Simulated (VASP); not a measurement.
A run of VASP 6.6.1 is set up as follows.

Contents of POSCAR:

```
CmC
1.0
    3.0702444461      0.0000000000      0.0000000000
    0.0000000000      3.0702444461      0.0000000000
    0.0000000000      0.0000000000      3.0702444461
Cm C
1 1
Direct
    0.0000000000      0.0000000000      0.0000000000
    0.5000000000      0.5000000000      0.5000000000
```

File INCAR.step1:

```
PREC = Accurate
ENCUT = 520
EDIFF = 1E-7
ISMEAR = 0
SIGMA = 0.05
LREAL = False
LASPH = True
NELM = 150
ALGO = Normal
ISIF = 2
LWAVE = False
LCHARG = True
MAGMOM = 0 0 5.98 0 0 0
LSORBIT = True
GGA_COMPAT = False
LORBMOM = True
LMAXMIX = 6
GGA = PE
NBANDS = 34
```

Contents of KPOINTS.step1:

```
regular mesh
0
Gamma
  12 12 12
```

Contents of INCAR.step2:

```
PREC = Accurate
ENCUT = 520
EDIFF = 1E-7
ISMEAR = -5
SIGMA = 0.05
LREAL = False
LASPH = True
NELM = 150
ALGO = Normal
ISIF = 2
LWAVE = False
LCHARG = False
MAGMOM = 0 0 5.98 0 0 0
LORBIT = 11
LSORBIT = True
GGA_COMPAT = False
LORBMOM = True
LMAXMIX = 6
GGA = PE
NBANDS = 34
NEDOS = 1001
ICHARG = 11
```

KPOINTS.step2

```
regular mesh
0
Gamma
  18 18 18
```

Potentials or basis: VASP PAW PBE potentials, release 64 (Cm, C).

The run is started by

```sh
$ cat potpaw_PBE.64/Cm/POTCAR potpaw_PBE.64/C/POTCAR > POTCAR
$ cp INCAR.step1 INCAR
$ cp KPOINTS.step1 KPOINTS
$ mpirun -np 1 vasp_ncl > vasp.out
$ cp INCAR.step2 INCAR
$ cp KPOINTS.step2 KPOINTS
$ mpirun -np 1 vasp_ncl > vasp.out
```

Task: What does it give for the net moment?

Result: 5.67 μB per cell.

Moments on the atoms (μB; x, y, z):
```
Cm   0.00  0.00  6.15
C    0.00  0.00 -0.34
```

Caveat: the magnetic or orbital state may not be the lowest. The state reached can hang on the start; a lower one may exist.

The VASP run behind this (2 atoms in its input) needed 32 min of wall time on one MPI rank of Intel Xeon Platinum 8488C (Sapphire Rapids). The host was shared, so the time is rough.
